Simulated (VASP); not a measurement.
# CaO (I4/mmm) in VASP: notebook

Aim: see how the results for CaO move with the level of theory and the settings. Levels: HSE06, r2SCAN. Tasks: single point.

Program: VASP 6.6.1. These are calculated values, not measurements. Logs are shortened: lines on timing, memory, paths and dates and some standing lists are left out, and cuts for length are marked.

## 1. The cell of the first run

The structure is tetragonal, space group I4/mmm (No. 139). Conventional cell: a = 3.391 Å, b = 3.391 Å, c = 4.992 Å, α = 90.00°, β = 90.00°, γ = 90.00°. Within 3.2 Å of Ca (site symmetry 4/mmm) lie 6 O at 2.40 to 2.50 Å. Within 3.2 Å of O (site symmetry 4/mmm) lie 6 Ca at 2.40 to 2.50 Å.

## 2. Single point, HSE06 (uniaxial z strain +4.1%)

Contents of POSCAR:

```
CaO
1.0
    0.0000000000      2.3975501103      2.4960894198
    2.3975501103      0.0000000000      2.4960894198
    2.3975501103      2.3975501103      0.0000000000
Ca O
1 1
Direct
    0.0000000000      0.0000000000      0.0000000000
    0.5000000000      0.5000000000      0.5000000000
```

Contents of INCAR.step1:

```
PREC = Accurate
ENCUT = 520
EDIFF = 1E-5
ISMEAR = 0
SIGMA = 0.01
LREAL = F
LASPH = T
NELM = 80
ALGO = Normal
ISIF = 2
LWAVE = T
LCHARG = F
GGA = PE
NBANDS = 15
```

Contents of INCAR.step2:

```
PREC = Accurate
ENCUT = 520
EDIFF = 1E-6
ISMEAR = 0
SIGMA = 0.01
LREAL = F
LASPH = T
NELM = 80
ALGO = Normal
ISIF = 2
LWAVE = F
LCHARG = F
GGA = PE
LHFCALC = T
HFSCREEN = 0.2079
PRECFOCK = Normal
ISTART = 1
NBANDS = 15
```

Contents of KPOINTS:

```
Automatic mesh
0
Gamma
  6 6 6
```

Potentials or basis: VASP PAW PBE potentials, release 64 (Ca_sv, O).

On the command line:

```console
$ cat potpaw_PBE.64/Ca_sv/POTCAR potpaw_PBE.64/O/POTCAR > POTCAR
$ cp INCAR.step1 INCAR
$ mpirun -np 1 vasp_std > vasp.out
$ cp INCAR.step2 INCAR
$ mpirun -np 1 vasp_std > vasp.out
```

OUTCAR:

```text
PREC = Accurate
   ENCUT = 520
   EDIFF = 1E-6
   ISMEAR = 0
   LREAL = F
   LASPH = T
   NELM = 80
   ISIF = 2
   GGA = PE
   LHFCALC = T
   HFSCREEN = 0.2079
   PRECFOCK = Normal
   ISTART = 1

 ion  position               nearest neighbor table
   1  0.000  0.000  0.000-   2 2.40   2 2.40   2 2.40   2 2.40   2 2.50   2 2.50
   2  0.500  0.500  0.500-   1 2.40   1 2.40   1 2.40   1 2.40   1 2.50   1 2.50

  LATTYP: Found a body centered tetragonal cell.
 ALAT       =     3.3906478825
 C/A-ratio  =     1.4723377398

  Lattice vectors:

 A1 = (  -2.3975501103,   0.0000000000,   2.4960894198)
 A2 = (   2.3975501103,   0.0000000000,   2.4960894198)
 A3 = (   0.0000000000,   2.3975501103,  -2.4960894198)

Analysis of symmetry for initial positions (statically):
=====================================================================
 Subroutine PRICEL returns:
 Original cell was already a primitive cell.

 Routine SETGRP: Setting up the symmetry group for a
 body centered tetragonal supercell.

 Subroutine GETGRP returns: Found 16 space group operations
 (whereof 16 operations were pure point group operations)
 out of a pool of 16 trial point group operations.

The static configuration has the point symmetry D_4h.

Analysis of symmetry for dynamics (positions and initial velocities):
=====================================================================
 Subroutine PRICEL returns:
 Original cell was already a primitive cell.

 Routine SETGRP: Setting up the symmetry group for a
 body centered tetragonal supercell.

 Subroutine GETGRP returns: Found 16 space group operations
 (whereof 16 operations were pure point group operations)
 out of a pool of 16 trial point group operations.

The dynamic configuration has the point symmetry D_4h.

 Subroutine INISYM returns: Found 16 space group operations
 (whereof 16 operations are pure point group operations),
 and found     1 'primitive' translations

----------------------------------------------------------------------------------------

                                     Primitive cell

  volume of cell :      28.6963

  direct lattice vectors                    reciprocal lattice vectors
     0.000000000  2.397550110  2.496089420    -0.208546215  0.208546215  0.200313337
     2.397550110  0.000000000  2.496089420     0.208546215 -0.208546215  0.200313337
     2.397550110  2.397550110  0.000000000     0.208546215  0.208546215 -0.200313337

  length of vectors
     3.461027149  3.461027149  3.390647882     0.356522762  0.356522762  0.356522762

  position of ions in fractional coordinates (direct lattice)
     0.000000000  0.000000000  0.000000000
     0.500000000  0.500000000  0.500000000

  ion indices of the primitive-cell ions
   primitive index   ion index
                 1           1
                 2           2

----------------------------------------------------------------------------------------

 KPOINTS: Automatic mesh

Automatic generation of k-mesh.
 Grid dimensions read from file:
 generate k-points for:    6    6    6

 Generating k-lattice:

  Cartesian coordinates                     Fractional coordinates (reciprocal lattice)
    -0.034757702  0.034757702  0.033385556     0.166666667  0.000000000  0.000000000
     0.034757702 -0.034757702  0.033385556     0.000000000  0.166666667  0.000000000
     0.034757702  0.034757702 -0.033385556    -0.000000000 -0.000000000  0.166666667

  Length of vectors
     0.059420460  0.059420460  0.059420460

  Shift w.r.t. Gamma in fractional coordinates (k-lattice)
     0.000000000  0.000000000  0.000000000

 Subroutine IBZKPT returns following result:
 ===========================================

 Found     30 irreducible k-points:

 Following reciprocal coordinates:
            Coordinates               Weight
  0.000000  0.000000  0.000000      1.000000
  0.166667  0.000000  0.000000      8.000000
  0.333333 -0.000000  0.000000      8.000000
  0.500000 -0.000000  0.000000      4.000000
  0.166667  0.166667  0.000000      2.000000
  0.333333  0.166667  0.000000      8.000000
[... 16 lines left out ...]
  0.333333  0.000000  0.333333      4.000000
  0.500000  0.000000  0.333333     16.000000
 [... further k-points ...]
   k-points           NKPTS =     30   k-points in BZ     NKDIM =    216   number of bands    NBANDS=     15
   number of dos      NEDOS =    301   number of ions     NIONS =      2
   total plane-waves  NPLWV =  21952
   dimension x,y,z NGX =    28 NGY =   28 NGZ =   28
   dimension x,y,z NGXF=    56 NGYF=   56 NGZF=   56
   ions per type =               1   1
   NGX,Y,Z   is equivalent  to a cutoff of  13.45, 13.45, 13.73 a.u.
   NGXF,Y,Z  is equivalent  to a cutoff of  26.90, 26.90, 27.46 a.u.
 SYSTEM =  unknown system
   PREC   = accura    normal or accurate (medium, high low for compatibility)
   ISTART =      1    job   : 0-new  1-cont  2-samecut
   ICHARG =      0    charge: 1-file 2-atom 10-const
   ISPIN  =      1    spin polarized calculation?
   LNONCOLLINEAR =      F non collinear calculations
   LSORBIT =      F    spin-orbit coupling
   LASPH  =      T    aspherical Exc in radial PAW
   ENCUT  =  520.0 eV  38.22 Ry    6.18 a.u.   6.44  6.44  6.30*2*pi/ulx,y,z
   NELM   =     80;   NELMIN=  2; NELMDL=  0     # of ELM steps
   EDIFF  = 0.1E-05   stopping-criterion for ELM
   LREAL  =      F    real-space projection
   EDIFFG = 0.1E-04   stopping-criterion for IOM
   NSW    =      0    number of steps for IOM
   IBRION =     -1    ionic relax: 0-MD 1-quasi-New 2-CG
   NFREE  =      0    steps in history (QN), initial steepest desc. (CG)
   ISIF   =      2    stress and relaxation
   ISYM   =      3    0-nonsym 1-usesym 2-fastsym
   POTIM  = 0.5000    time-step for ionic-motion
   TEBEG  =    0.0;   TEEND  =   0.0 temperature during run
   PSTRESS=    0.0 pullay stress
   NELECT =      16.0000    total number of electrons
   NUPDOWN=      -1.0000    fix difference up-down
   EMIN   =  10.00;   EMAX   =-10.00  energy-range for DOS
   EFERMI =   0.00;   METHOD = LEGACY
   ISMEAR =     0;   SIGMA  =   0.01  broadening in eV -4-tet -1-fermi 0-gaus
   EFERMI_NEDOS =   21; number of points for ismear=-14 and -15
   IALGO  =     38    algorithm
   IMIX   =      1    mixing-type and parameters
     AMIX     =   0.40;   BMIX     =  1.00
     AMIX_MAG =   1.60;   BMIX_MAG =  1.00
  volume/ion in A,a.u.               =      14.35        96.83
  Fermi-wavevector in a.u.,A,eV,Ry     =   1.347430  2.546274 24.702309  1.815568
  Thomas-Fermi vector in A             =   2.475182
   LORBIT       =      0    0 simple, 1 ext, 2 COOP (PROOUT), +10 PAW based schemes
   GGA     = PE    functional components
   LHFCALC =     T    Hartree Fock is set to
   PRECFOCK=normal    Normal, Fast or Accurate (Low or Medium for compatibility)
   ENCUT4O =  -1.0   cutoff for four orbital integrals eV
   NKREDX  =     1    reduce k-point grid by
   NKREDY  =     1    reduce k-point grid by
   NKREDZ  =     1    reduce k-point grid by
   AEXX    =    0.2500 exact exchange contribution
   HFSCREEN=    0.2079 screening length (either q_TF or 0.3 A-1)
   HFSCREENC=   0.2079 screening length for correlation (either q_TF or 0.3 A-1)
   ENCUTFOCK=  -1.0 apply spherical cutoff to Coloumb kernel
   IVDW    =     0    specifies the selected vdW correction
   LEPSILON=     F    determine dielectric tensor
   LRPA    =     F    only Hartree local field effects (RPA)
 non-spin polarized calculation
 Gauss-broadening in eV      SIGMA  =   0.01
  energy-cutoff  :      520.00
  volume of cell :       28.70
 maximum number of plane-waves:       794
 NGX is ok and might be reduce to    28

 number of electron      16.0000003 magnetization

 Free energy of the ion-electron system (eV)
  ---------------------------------------------------
  ext. energy  EPLUGINS =         0.00000000
  ---------------------------------------------------
  free energy    TOTEN  =       -14.85699085 eV

  energy without entropy =      -14.85699085  energy(sigma->0) =      -14.85699085

 E-fermi :   1.1919     XC(G=0):  -8.4876

 val. band max:        1.1309586147   @ k =   0.0000   0.0000   0.0000
 cond. band min:       6.3736227659   @ k =   0.5000   0.0000   0.5000
 fundamental gap:      5.2426641512
 Fermi energy:         1.1919113678

 k-point     1 :       0.0000    0.0000    0.0000
  band No.  band energies     occupation
      1     -39.2125      2.00000
      2     -18.5450      2.00000
      3     -18.5167      2.00000
      4     -18.5167      2.00000
      5     -15.8630      2.00000
      6       1.0844      2.00000
      7       1.1310      2.00000
      8       1.1310      2.00000
      9       7.0011      0.00000
     10       9.0268      0.00000
     11       9.3153      0.00000
     12       9.3153      0.00000
     13      10.6582      0.00000
     14      10.9745      0.00000
     15      17.5800      0.00000

 k-point     2 :       0.1667    0.0000    0.0000
  band No.  band energies     occupation
      1     -39.1897      2.00000
      2     -18.8858      2.00000
      3     -18.5541      2.00000
      4     -18.5230      2.00000
      5     -15.4711      2.00000
      6       0.2477      2.00000
      7       0.7668      2.00000
      8       0.7824      2.00000
      9       8.1408      0.00000
     10       9.1190      0.00000
     11       9.6449      0.00000
     12       9.7771      0.00000
     13      11.2939      0.00000
     14      11.6351      0.00000
     15      18.5976      0.00000
[... 365 lines left out ...]
      3     -18.7089      2.00000
      4     -18.6937      2.00000
      5     -15.3019      2.00000
      6      -0.6869      2.00000
      7       0.6707      2.00000
      8       0.7037      2.00000
      9       6.9218      0.00000
     10       9.8935      0.00000
     11      11.7349      0.00000
     12      12.0633      0.00000
     13      12.1314      0.00000
     14      13.7917      0.00000
     15      19.0264      0.00000

 k-point    24 :       0.5000    0.0000    0.3333
  band No.  band energies     occupation
      1     -39.0962      2.00000
      2     -19.1602      2.00000
      3     -18.8228      2.00000
      4     -18.7157      2.00000
      5     -15.3138      2.00000
      6      -0.4375      2.00000
      7       0.2175      2.00000
      8       0.4687      2.00000
      9       7.2353      0.00000
     10      10.9388      0.00000
     11      11.8995      0.00000
     12      12.3408      0.00000
     13      12.5731      0.00000
     14      14.6895      0.00000
     15      16.9219      0.00000

 [... further k-points ...]

------------------------ aborting loop because EDIFF is reached ----------------------------------------

  FORCE on cell =-STRESS in cart. coord.  units (eV):
  Direction    XX          YY          ZZ          XY          YZ          ZX
  --------------------------------------------------------------------------------------
  -------------------------------------------------------------------------------------
  Total       -0.2490880     -0.2490880     -1.1461786      0.0000000      0.0000000      0.0000000
  in kB      -13.9071422    -13.9071422    -63.9937195      0.0000000      0.0000000      0.0000000
  external PRESSURE =     -30.6026680 kB  Pullay stress =       0.0000000 kB

 VOLUME and BASIS-vectors are now :
 -----------------------------------------------------------------------------
  energy-cutoff  :      520.00
  volume of cell :       28.70
      direct lattice vectors                 reciprocal lattice vectors
     0.000000000  2.397550110  2.496089420    -0.208546215  0.208546215  0.200313337
     2.397550110  0.000000000  2.496089420     0.208546215 -0.208546215  0.200313337
     2.397550110  2.397550110  0.000000000     0.208546215  0.208546215 -0.200313337

 POSITION                                       TOTAL-FORCE (eV/Angst)
 -----------------------------------------------------------------------------------
      0.00000      0.00000      0.00000         0.000000      0.000000      0.000000
      2.39755      2.39755      2.49609         0.000000      0.000000     -0.000000
 -----------------------------------------------------------------------------------
    total drift:                                0.000000     -0.000000     -0.000000

  FREE ENERGIE OF THE ION-ELECTRON SYSTEM (eV)
  ---------------------------------------------------
  free  energy   TOTEN  =       -14.8569908534 eV

  energy  without entropy=      -14.8569908534  energy(sigma->0) =      -14.85699085
```

Wall time 1.8 h (1 thread of Intel Xeon 8259CL, shared host); peak memory 0.28 GiB.

What came out:

```
Free energy            : -14.8570 eV
Pressure               : -3.1 GPa
Band gap on the k mesh : 5.24 eV (least direct gap 5.70 eV)
```

Caveat: the cell differs from its parent crystal (uniaxial z strain +4.1%); the stress differs along the axes, from -6 to -1 GPa; the PAW data sets were made with another functional, which shifts forces and pressure a little.

## 3. Single point, r2SCAN (biaxial xy strain -6.0%)

Contents of POSCAR:

```
CaO
1.0
    0.0000000000      2.2544163687      2.3975501103
    2.2544163687      0.0000000000      2.3975501103
    2.2544163687      2.2544163687      0.0000000000
Ca O
1 1
Direct
    0.0000000000      0.0000000000      0.0000000000
    0.5000000000      0.5000000000      0.5000000000
```

Contents of INCAR.step1:

```
PREC = Accurate ; ENCUT = 1480
ISMEAR = 0 ; SIGMA = 0.01
LREAL = False ; LASPH = True
NELM = 120 ; NBANDS = 15
GGA = PE ; ALGO = Normal
EDIFF = 1E-5 ; LWAVE = True
LCHARG = False ; GGA_COMPAT = False
```

Contents of INCAR.step2:

```
PREC = Accurate ; ENCUT = 1480
EDIFF = 1E-6 ; ISMEAR = 0
SIGMA = 0.01 ; LREAL = False
LASPH = True ; NELM = 120
ALGO = Normal ; ISIF = 2
LWAVE = False ; LCHARG = False
METAGGA = R2SCAN ; LMIXTAU = True
NBANDS = 15 ; ISTART = 1
GGA_COMPAT = False
```

Contents of KPOINTS:

```
Automatic mesh
0
Gamma
  10 10 10
```

Potentials or basis: VASP PAW PBE potentials, release 64 (Ca_sv, O_h).

On the command line:

```console
$ cat potpaw_PBE.64/Ca_sv/POTCAR potpaw_PBE.64/O_h/POTCAR > POTCAR
$ cp INCAR.step1 INCAR
$ mpirun -np 1 vasp_std > vasp.out
$ cp INCAR.step2 INCAR
$ mpirun -np 1 vasp_std > vasp.out
```

OUTCAR:

```text
PREC = Accurate
   ENCUT = 1480
   EDIFF = 1E-6
   ISMEAR = 0
   LREAL = False
   LASPH = True
   NELM = 120
   ISIF = 2
   METAGGA = R2SCAN
   ISTART = 1

 ion  position               nearest neighbor table
   1  0.000  0.000  0.000-   2 2.25   2 2.25   2 2.25   2 2.25
   2  0.500  0.500  0.500-   1 2.25   1 2.25   1 2.25   1 2.25

  LATTYP: Found a body centered tetragonal cell.
 ALAT       =     3.1882262039
 C/A-ratio  =     1.5040025124

  Lattice vectors:

 A1 = (  -2.2544163687,   0.0000000000,   2.3975501103)
 A2 = (   2.2544163687,   0.0000000000,   2.3975501103)
 A3 = (   0.0000000000,   2.2544163687,  -2.3975501103)

Analysis of symmetry for initial positions (statically):
=====================================================================
 Subroutine PRICEL returns:
 Original cell was already a primitive cell.

 Routine SETGRP: Setting up the symmetry group for a
 body centered tetragonal supercell.

 Subroutine GETGRP returns: Found 16 space group operations
 (whereof 16 operations were pure point group operations)
 out of a pool of 16 trial point group operations.

The static configuration has the point symmetry D_4h.

[... 175 lines left out ...]
      6       2.9677      2.00000
      7       3.1978      2.00000
      8       3.1978      2.00000
      9       9.4613      0.00000
     10       9.9731      0.00000
     11      10.4658      0.00000
     12      10.4658      0.00000
     13      12.0955      0.00000
     14      12.4423      0.00000
[... 401 lines left out ...]
      2     -16.2229      2.00000
      3     -15.4814      2.00000
      4     -15.3829      2.00000
      5     -12.9254      2.00000
      6       1.2756      2.00000
      7       2.6706      2.00000
      8       2.7802      2.00000
      9       8.1344      0.00000
     10      12.8301      0.00000
     11      13.3833      0.00000
     12      13.4764      0.00000
     13      13.5922      0.00000
     14      15.4572      0.00000
     15      21.3608      0.00000

 [... further k-points ...]

------------------------ aborting loop because EDIFF is reached ----------------------------------------

  FORCE on cell =-STRESS in cart. coord.  units (eV):
  Direction    XX          YY          ZZ          XY          YZ          ZX
  --------------------------------------------------------------------------------------
  -------------------------------------------------------------------------------------
  Total        4.2975231      4.2975231      1.3939281      0.0000000     -0.0000000     -0.0000000
  in kB      282.5288838    282.5288838     91.6399836      0.0000000     -0.0000000     -0.0000000
  external PRESSURE =     218.8992504 kB  Pullay stress =       0.0000000 kB

 VOLUME and BASIS-vectors are now :
 -----------------------------------------------------------------------------
  energy-cutoff  :     1480.00
  volume of cell :       24.37
      direct lattice vectors                 reciprocal lattice vectors
     0.000000000  2.254416369  2.397550110    -0.221786892  0.221786892  0.208546215
     2.254416369  0.000000000  2.397550110     0.221786892 -0.221786892  0.208546215
     2.254416369  2.254416369  0.000000000     0.221786892  0.221786892 -0.208546215

 POSITION                                       TOTAL-FORCE (eV/Angst)
 -----------------------------------------------------------------------------------
      0.00000      0.00000      0.00000        -0.000000      0.000000      0.000000
      2.25442      2.25442      2.39755         0.000000     -0.000000      0.000000
 -----------------------------------------------------------------------------------
    total drift:                               -0.000000     -0.000000     -0.000000

  FREE ENERGIE OF THE ION-ELECTRON SYSTEM (eV)
  ---------------------------------------------------
  free  energy   TOTEN  =       -19.2094081658 eV

  energy  without entropy=      -19.2094081658  energy(sigma->0) =      -19.20940817
```

OUTCAR.step1:

```text
PREC = Accurate
   ENCUT = 1480
   ISMEAR = 0
   LREAL = False
   LASPH = True
[... 655 lines left out ...]
      0.00000      0.00000      0.00000         0.000000     -0.000000      0.000000
      2.25442      2.25442      2.39755        -0.000000      0.000000      0.000000
 -----------------------------------------------------------------------------------
    total drift:                               -0.000000     -0.000000     -0.000000

  FREE ENERGIE OF THE ION-ELECTRON SYSTEM (eV)
  ---------------------------------------------------
  free  energy   TOTEN  =       -12.5143323828 eV

  energy  without entropy=      -12.5143323828  energy(sigma->0) =      -12.51433238
```

Wall time 7 min (1 thread of Intel Xeon Platinum 8488C (Sapphire Rapids), shared host); peak memory 0.41 GiB.

Results:

```
Free energy            : -19.2094 eV
Pressure               : 21.9 GPa
Band gap on the k mesh : 3.98 eV (least direct gap 4.32 eV)
```

Levels at points of the mesh, in eV from the valence-band top:
```
           k point  band 5  band 6  band 7  band 8  band 9  band 10  band 11  band 12
(0.00, 0.00, 0.00)  -16.82   -0.23    0.00    0.00    6.26     6.78     7.27     7.27
(0.50, 0.00, 0.00)  -14.77   -3.01   -1.60   -1.59    8.25     9.69     9.79    10.19
(0.50, 0.50, 0.00)  -16.63   -1.55   -0.28   -0.28    4.19     9.69    10.34    11.04
(0.50, 0.00, 0.50)  -16.65   -1.09   -0.58   -0.33    3.98     9.57    10.52    10.79
```

Caveat: the cell differs from its parent crystal (biaxial xy strain -6.0%); the stress differs along the axes, from 9 to 28 GPa; the PAW data sets were made with another functional, which shifts forces and pressure a little.
